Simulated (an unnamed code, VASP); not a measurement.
**Two plane-wave programs on Ge**

```
CELL_PARAMETERS angstrom
2.52020 0.00000 0.00000
-1.26010 2.18256 0.00000
0.00000 0.00000 4.08272
ATOMIC_POSITIONS crystal
Ge 0.33333 0.66667 0.25000
Ge 0.66667 0.33333 0.75000
```

Alike in both runs: task relaxation of cell and atoms; functional revPBE; k mesh 15 × 15 × 8; occupations fermi-dirac, width 0.05 eV; no spin polarisation.

|  | VASP | unnamed code |
| --- | --- | --- |
| version | VASP 6.6.1 | unnamed code |
| potentials or method | VASP PAW PBE potentials, release 64 (Ge_d) | PAW with the unnamed code's default frozen-core files, scalar-relativistic |
| plane-wave cutoff (eV) | 600 | 420 |
| valence electrons in the cell | 28 | 28 |

|  | VASP | unnamed code | unnamed code less VASP |
| --- | --- | --- | --- |
| relaxed volume (Å³/atom) | 19.60 | 19.72 | +0.115 |
| relaxed length of the cell vector where the two differ most in proportion (Å) | 5.071 | 5.081 | +0.0103 |

VASP's potentials were made for PBE, not for revPBE.

Noted on VASP's run: the volume moved by over 15 %.

Run times:

- unnamed code: 100 s of wall time on 1 thread of an Arm Neoverse N1, started by `dft run input.yaml --threads 1 --pin off --max-ram 2048MiB --backend cpu --events-out ev --progress --plain --runs-dir out`.

Each run was timed once on a shared host, so it is rough. The unnamed code's time covers its whole relaxation, of 13 steps. The unnamed code was a development build.
